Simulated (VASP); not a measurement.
# InGa15N16 (a cell with a defect) in VASP: single point with PBE0

Aim: the single point of InGa15N16 (a cell with a defect) with PBE0.

Program: VASP 6.6.1. These are calculated values, not measurements. Logs are shortened: lines on timing, memory, paths and dates and some standing lists are left out, and cuts for length are marked.

### 1 The cell of the first run

The cell holds a defect, 32 atoms: a = 6.437 Å, b = 6.437 Å, c = 10.487 Å, α = 90.00°, β = 90.00°, γ = 120.00°.

### 2 Single point, PBE0

File POSCAR:

```
InGa15N16
1.0
    6.4372426918      0.0000000000      0.0000000000
   -3.2186213459      5.5748157015      0.0000000000
    0.0000000000      0.0000000000     10.4870679887
Ga N In
15 16 1
Direct
    0.3333333333      0.1666666667      0.2495684300
    0.1666666667      0.3333333333      0.4995684300
    0.3333333333      0.1666666667      0.7495684300
    0.1666666667      0.3333333333      0.9995684300
    0.3333333333      0.6666666667      0.2495684300
    0.1666666667      0.8333333333      0.4995684300
    0.3333333333      0.6666666667      0.7495684300
    0.1666666667      0.8333333333      0.9995684300
    0.8333333333      0.1666666667      0.2495684300
    0.8333333333      0.1666666667      0.7495684300
    0.6666666667      0.3333333333      0.9995684300
    0.8333333333      0.6666666667      0.2495684300
    0.6666666667      0.8333333333      0.4995684300
    0.8333333333      0.6666666667      0.7495684300
    0.6666666667      0.8333333333      0.9995684300
    0.3333333333      0.1666666667      0.4379315700
    0.1666666667      0.3333333333      0.1879315700
    0.3333333333      0.1666666667      0.9379315700
    0.1666666667      0.3333333333      0.6879315700
    0.3333333333      0.6666666667      0.4379315700
    0.1666666667      0.8333333333      0.1879315700
    0.3333333333      0.6666666667      0.9379315700
    0.1666666667      0.8333333333      0.6879315700
    0.8333333333      0.1666666667      0.4379315700
    0.6666666667      0.3333333333      0.1879315700
    0.8333333333      0.1666666667      0.9379315700
    0.6666666667      0.3333333333      0.6879315700
    0.8333333333      0.6666666667      0.4379315700
    0.6666666667      0.8333333333      0.1879315700
    0.8333333333      0.6666666667      0.9379315700
    0.6666666667      0.8333333333      0.6879315700
    0.6666666667      0.3333333333      0.4995684300
```

File INCAR.step1:

```
SYSTEM = InGa15N16
PREC = Accurate
ENCUT = 520
EDIFF = 1E-5
ISMEAR = -1
SIGMA = 0.01
LREAL = Auto
LASPH = .True.
NELM = 120
ALGO = Normal
ISIF = 2
LWAVE = .True.
NBANDS = 166
GGA = PE
GGA_COMPAT = .False.
```

File INCAR.step2:

```
SYSTEM = InGa15N16
PREC = Accurate
ENCUT = 520
EDIFF = 1E-6
ISMEAR = -1
SIGMA = 0.01
LREAL = Auto
LASPH = .True.
NELM = 120
ALGO = Normal
ISIF = 2
LWAVE = .False.
LCHARG = .True.
GGA = PE
LHFCALC = .True.
AEXX = 0.25
PRECFOCK = Fast
LELF = .True.
LVHAR = .True.
NBANDS = 166
ISTART = 1
GGA_COMPAT = .False.
```

File KPOINTS:

```
Automatic mesh
0
Gamma
  1 1 1
  0.25 0.25 0.25
```

Potentials or basis: VASP PAW PBE potentials, release 64 (Ga_d, N, In_d).

The run is started by

```
$ cat potpaw_PBE.64/Ga_d/POTCAR potpaw_PBE.64/N/POTCAR potpaw_PBE.64/In_d/POTCAR > POTCAR
$ cp INCAR.step1 INCAR
$ mpirun -np 1 vasp_std > vasp.out
$ cp INCAR.step2 INCAR
$ mpirun -np 1 vasp_std > vasp.out
```

OUTCAR:

```text
SYSTEM = InGa15N16
   PREC = Accurate
   ENCUT = 520
   EDIFF = 1E-6
   ISMEAR = -1
   LREAL = Auto
   LASPH = .True.
   NELM = 120
   ISIF = 2
   GGA = PE
   LHFCALC = .True.
   AEXX = 0.25
   PRECFOCK = Fast
   ISTART = 1

 ion  position               nearest neighbor table
   1  0.333  0.167  0.250-  17 1.97  25 1.97  21 1.97  16 1.98  32 3.21
   2  0.167  0.333  0.500-  16 1.97  24 1.97  20 1.97  19 1.98  32 3.22  32 3.22
   3  0.333  0.167  0.750-  19 1.97  27 1.97  23 1.97  18 1.98  32 3.21
   4  0.167  0.333  1.000-  18 1.97  26 1.97  22 1.97  17 1.98
   5  0.333  0.667  0.250-  21 1.97  29 1.97  17 1.97  20 1.98
   6  0.167  0.833  0.500-  20 1.97  28 1.97  16 1.97  23 1.98  32 3.22  32 3.22
   7  0.333  0.667  0.750-  23 1.97  31 1.97  19 1.97  22 1.98
   8  0.167  0.833  1.000-  22 1.97  30 1.97  18 1.97  21 1.98
   9  0.833  0.167  0.250-  25 1.97  17 1.97  29 1.97  24 1.98  32 3.21
  10  0.833  0.167  0.750-  27 1.97  19 1.97  31 1.97  26 1.98  32 3.21
  11  0.667  0.333  1.000-  26 1.97  18 1.97  30 1.97  25 1.98
  12  0.833  0.667  0.250-  29 1.97  21 1.97  25 1.97  28 1.98  32 3.21
  13  0.667  0.833  0.500-  28 1.97  20 1.97  24 1.97  31 1.98  32 3.22  32 3.22
  14  0.833  0.667  0.750-  31 1.97  23 1.97  27 1.97  30 1.98  32 3.21
  15  0.667  0.833  1.000-  30 1.97  22 1.97  26 1.97  29 1.98
  16  0.333  0.167  0.438-   2 1.97  32 1.97   6 1.97   1 1.98
  17  0.167  0.333  0.188-   1 1.97   9 1.97   5 1.97   4 1.98
  18  0.333  0.167  0.938-   4 1.97  11 1.97   8 1.97   3 1.98
  19  0.167  0.333  0.688-   3 1.97  10 1.97   7 1.97   2 1.98
  20  0.333  0.667  0.438-   6 1.97  13 1.97   2 1.97   5 1.98
[... 9 lines left out ...]
  30  0.833  0.667  0.938-  15 1.97   8 1.97  11 1.97  14 1.98
  31  0.667  0.833  0.688-  14 1.97   7 1.97  10 1.97  13 1.98
  32  0.667  0.333  0.500-  24 1.97  16 1.97  28 1.97  27 1.98   9 3.21  10 3.21   1 3.21   3 3.21
                            12 3.21  14 3.21   2 3.22   2 3.22   6 3.22  13 3.22  13 3.22   6 3.22

  LATTYP: Found a hexagonal cell.
 ALAT       =     6.4372426918
 C/A-ratio  =     1.6291242215

  Lattice vectors:

 A1 = (   6.4372426918,   0.0000000000,   0.0000000000)
 A2 = (  -3.2186213459,   5.5748157015,   0.0000000000)
 A3 = (   0.0000000000,   0.0000000000,  10.4870679887)

Analysis of symmetry for initial positions (statically):
=====================================================================
 Subroutine PRICEL returns:
 Original cell was already a primitive cell.

 Routine SETGRP: Setting up the symmetry group for a
 hexagonal supercell.

 Subroutine GETGRP returns: Found  6 space group operations
 (whereof  6 operations were pure point group operations)
 out of a pool of 24 trial point group operations.

The static configuration has the point symmetry C_3v.

Analysis of symmetry for dynamics (positions and initial velocities):
=====================================================================
 Subroutine PRICEL returns:
 Original cell was already a primitive cell.

 Routine SETGRP: Setting up the symmetry group for a
 hexagonal supercell.

 Subroutine GETGRP returns: Found  6 space group operations
 (whereof  6 operations were pure point group operations)
 out of a pool of 24 trial point group operations.

The dynamic configuration has the point symmetry C_3v.

 Subroutine INISYM returns: Found  6 space group operations
 (whereof  6 operations are pure point group operations),
 and found     1 'primitive' translations

----------------------------------------------------------------------------------------

                                     Primitive cell

  volume of cell :     376.3436

  direct lattice vectors                    reciprocal lattice vectors
     6.437242692  0.000000000  0.000000000     0.155346015  0.089689064  0.000000000
    -3.218621346  5.574815702  0.000000000     0.000000000  0.179378127  0.000000000
     0.000000000  0.000000000 10.487067989     0.000000000  0.000000000  0.095355537

  length of vectors
     6.437242692  6.437242692 10.487067989     0.179378127  0.179378127  0.095355537

  position of ions in fractional coordinates (direct lattice)
     0.333333333  0.166666667  0.249568430
     0.166666667  0.333333333  0.499568430
     0.333333333  0.166666667  0.749568430
     0.166666667  0.333333333  0.999568430
     0.333333333  0.666666667  0.249568430
     0.166666667  0.833333333  0.499568430
[... 24 lines left out ...]
     0.666666667  0.833333333  0.687931570
     0.666666667  0.333333333  0.499568430

  ion indices of the primitive-cell ions
   primitive index   ion index
                 1           1
                 2           2
                 3           3
                 4           4
                 5           5
                 6           6
[... 24 lines left out ...]
                31          31
                32          32

----------------------------------------------------------------------------------------

 KPOINTS: Automatic mesh

Automatic generation of k-mesh.
 Grid dimensions read from file:
 generate k-points for:    1    1    1

 Generating k-lattice:

  Cartesian coordinates                     Fractional coordinates (reciprocal lattice)
     0.155346015  0.089689064  0.000000000     1.000000000 -0.000000000  0.000000000
     0.000000000  0.179378127  0.000000000     0.000000000  1.000000000  0.000000000
     0.000000000  0.000000000  0.095355537     0.000000000  0.000000000  1.000000000

  Length of vectors
     0.179378127  0.179378127  0.095355537

  Shift w.r.t. Gamma in fractional coordinates (k-lattice)
     0.250000000  0.250000000  0.250000000

 Subroutine IBZKPT returns following result:
 ===========================================

 Found      1 irreducible k-points:

 Following reciprocal coordinates:
            Coordinates               Weight
  0.250000  0.250000  0.250000     12.000000
   k-points           NKPTS =      1   k-points in BZ     NKDIM =     12   number of bands    NBANDS=    166
   number of dos      NEDOS =    301   number of ions     NIONS =     32
   total plane-waves  NPLWV = 184320
   dimension x,y,z NGX =    48 NGY =   48 NGZ =   80
   dimension x,y,z NGXF=    96 NGYF=   96 NGZF=  160
   ions per type =              15  16   1
   NGX,Y,Z   is equivalent  to a cutoff of  12.40, 12.40, 12.68 a.u.
   NGXF,Y,Z  is equivalent  to a cutoff of  24.79, 24.79, 25.36 a.u.
 SYSTEM =  InGa15N16
   PREC   = accura    normal or accurate (medium, high low for compatibility)
   ISTART =      1    job   : 0-new  1-cont  2-samecut
   ICHARG =      0    charge: 1-file 2-atom 10-const
   ISPIN  =      1    spin polarized calculation?
   LNONCOLLINEAR =      F non collinear calculations
   LSORBIT =      F    spin-orbit coupling
   LASPH  =      T    aspherical Exc in radial PAW
   ENCUT  =  520.0 eV  38.22 Ry    6.18 a.u.  11.97 11.97 19.50*2*pi/ulx,y,z
   NELM   =    120;   NELMIN=  2; NELMDL=  0     # of ELM steps
   EDIFF  = 0.1E-05   stopping-criterion for ELM
   LREAL  =      T    real-space projection
   EDIFFG = 0.1E-04   stopping-criterion for IOM
   NSW    =      0    number of steps for IOM
   IBRION =     -1    ionic relax: 0-MD 1-quasi-New 2-CG
   NFREE  =      0    steps in history (QN), initial steepest desc. (CG)
   ISIF   =      2    stress and relaxation
   ISYM   =      3    0-nonsym 1-usesym 2-fastsym
   POTIM  = 0.5000    time-step for ionic-motion
   TEBEG  =    0.0;   TEEND  =   0.0 temperature during run
   PSTRESS=    0.0 pullay stress
   NELECT =     288.0000    total number of electrons
   NUPDOWN=      -1.0000    fix difference up-down
   EMIN   =  10.00;   EMAX   =-10.00  energy-range for DOS
   EFERMI =   0.00;   METHOD = LEGACY
   ISMEAR =    -1;   SIGMA  =   0.01  broadening in eV -4-tet -1-fermi 0-gaus
   EFERMI_NEDOS =   21; number of points for ismear=-14 and -15
   IALGO  =     38    algorithm
   IMIX   =      1    mixing-type and parameters
     AMIX     =   0.40;   BMIX     =  1.00
     AMIX_MAG =   1.60;   BMIX_MAG =  1.00
  volume/ion in A,a.u.               =      11.76        79.37
  Fermi-wavevector in a.u.,A,eV,Ry     =   1.497422  2.829717 30.507965  2.242272
  Thomas-Fermi vector in A             =   2.609312
   LORBIT       =      0    0 simple, 1 ext, 2 COOP (PROOUT), +10 PAW based schemes
   GGA     = PE    functional components
   LHFCALC =     T    Hartree Fock is set to
   PRECFOCK=fast      Normal, Fast or Accurate (Low or Medium for compatibility)
   ENCUT4O =  -1.0   cutoff for four orbital integrals eV
   NKREDX  =     1    reduce k-point grid by
   NKREDY  =     1    reduce k-point grid by
   NKREDZ  =     1    reduce k-point grid by
   AEXX    =    0.2500 exact exchange contribution
   HFSCREEN=    0.0000 screening length (either q_TF or 0.3 A-1)
   HFSCREENC=   0.0000 screening length for correlation (either q_TF or 0.3 A-1)
   ENCUTFOCK=  -1.0 apply spherical cutoff to Coloumb kernel
   IVDW    =     0    specifies the selected vdW correction
   LEPSILON=     F    determine dielectric tensor
   LRPA    =     F    only Hartree local field effects (RPA)
 non-spin polarized calculation
  energy-cutoff  :      520.00
  volume of cell :      376.34
 maximum number of plane-waves:     10144
 NGX is ok and might be reduce to    48
  NGX = 28; NGY = 28; NGZ = 42

 number of electron     287.9999667 magnetization

 Free energy of the ion-electron system (eV)
  ---------------------------------------------------
  ext. energy  EPLUGINS =         0.00000000
  ---------------------------------------------------
  free energy    TOTEN  =      -252.01124290 eV

  energy without entropy =     -252.01124290  energy(sigma->0) =     -252.01124290

 E-fermi :   3.8168     XC(G=0):  -9.0916

 val. band max:        3.5121774708   @ k =   0.2500   0.2500   0.2500
 cond. band min:      10.0667445398   @ k =   0.2500   0.2500   0.2500
 fundamental gap:      6.5545670689
 Fermi energy:         3.8168119576

 k-point     1 :       0.2500    0.2500    0.2500
  band No.  band energies     occupation
      1     -12.9692      2.00000
      2     -12.8526      2.00000
      3     -12.8095      2.00000
      4     -12.7917      2.00000
      5     -12.7606      2.00000
      6     -12.7222      2.00000
[... 148 lines left out ...]
    155      12.1536      0.00000
    156      12.4039      0.00000
 [bands above 156 left out]

------------------------ aborting loop because EDIFF is reached ----------------------------------------

  FORCE on cell =-STRESS in cart. coord.  units (eV):
  Direction    XX          YY          ZZ          XY          YZ          ZX
  --------------------------------------------------------------------------------------
  -------------------------------------------------------------------------------------
  Total       -7.7565134     -7.7565134     -1.7022531      0.0000000      0.0000000      0.0000000
  in kB      -33.0211847    -33.0211847     -7.2468661      0.0000000      0.0000000      0.0000000
  external PRESSURE =     -24.4297451 kB  Pullay stress =       0.0000000 kB

 VOLUME and BASIS-vectors are now :
 -----------------------------------------------------------------------------
  energy-cutoff  :      520.00
  volume of cell :      376.34
      direct lattice vectors                 reciprocal lattice vectors
     6.437242692  0.000000000  0.000000000     0.155346015  0.089689064  0.000000000
    -3.218621346  5.574815702  0.000000000     0.000000000  0.179378127  0.000000000
     0.000000000  0.000000000 10.487067989     0.000000000  0.000000000  0.095355537

 POSITION                                       TOTAL-FORCE (eV/Angst)
 -----------------------------------------------------------------------------------
      1.60931      0.92914      2.61724        -0.186503     -0.107678     -0.050963
      0.00000      1.85827      5.23901        -0.000000     -0.284042     -0.254313
      1.60931      0.92914      7.86078         0.043789      0.025282      0.119196
      0.00000      1.85827     10.48254        -0.000000     -0.006531     -0.047503
     -0.00000      3.71654      2.61724        -0.000000      0.000000     -0.132468
     -1.60931      4.64568      5.23901        -0.245988      0.142021     -0.254313
[... 24 lines left out ...]
      1.60931      4.64568      7.21439        -0.016549     -0.009554      0.032776
      3.21862      1.85827      5.23901        -0.000000      0.000000     -0.106352
 -----------------------------------------------------------------------------------
    total drift:                               -0.000005     -0.000006      0.037688

  FREE ENERGIE OF THE ION-ELECTRON SYSTEM (eV)
  ---------------------------------------------------
  free  energy   TOTEN  =      -252.0112429049 eV

  energy  without entropy=     -252.0112429049  energy(sigma->0) =     -252.01124290
```

Run time: 2.1 h. Hardware: 1 thread of Intel Xeon Platinum 8375C at 2.90GHz (Ice Lake), shared host; peak memory 0.55 GiB.

What came out:

* Free energy: -252.0112 eV
* Pressure: -2.4 GPa
* Largest force: 3.685 eV/Å
* Band gap on the k mesh: 6.55 eV

Forces on the atoms (eV/Å):
```
Ga  -0.187 -0.108 -0.051
Ga   0.000 -0.284 -0.254
Ga   0.044  0.025  0.119
Ga   0.000 -0.007 -0.048
Ga   0.000  0.000 -0.132
Ga  -0.246  0.142 -0.254
Ga   0.000  0.000 -0.005
Ga  -0.006  0.003 -0.048
Ga   0.187 -0.108 -0.051
Ga  -0.044  0.025  0.119
Ga   0.000  0.000 -0.134
Ga   0.000  0.215 -0.051
Ga   0.246  0.142 -0.254
Ga   0.000 -0.051  0.119
Ga   0.006  0.003 -0.048
N   -2.917 -1.684 -1.101
N    0.000  0.028  0.033
N   -0.019 -0.011  0.078
N    0.000  0.019  0.033
N    0.000  0.000  0.093
N    0.025 -0.014  0.033
N    0.000  0.000  0.029
N    0.017 -0.010  0.033
N    2.917 -1.684 -1.101
N    0.000  0.000  0.141
N    0.019 -0.011  0.078
N    0.000  0.000  3.685
N    0.000  3.369 -1.101
N   -0.025 -0.014  0.033
N    0.000  0.022  0.078
N   -0.017 -0.010  0.033
In   0.000  0.000 -0.106
```

Stress tensor (GPa, compression positive):
```
-3.30  0.00  0.00
 0.00 -3.30  0.00
 0.00  0.00 -0.72
```

Caveat: the k points lie up to 1.13 Å⁻¹ apart; the PAW data sets were made with another functional, which shifts forces and pressure a little; spin-orbit coupling is left out, which moves the levels of the heavy elements.
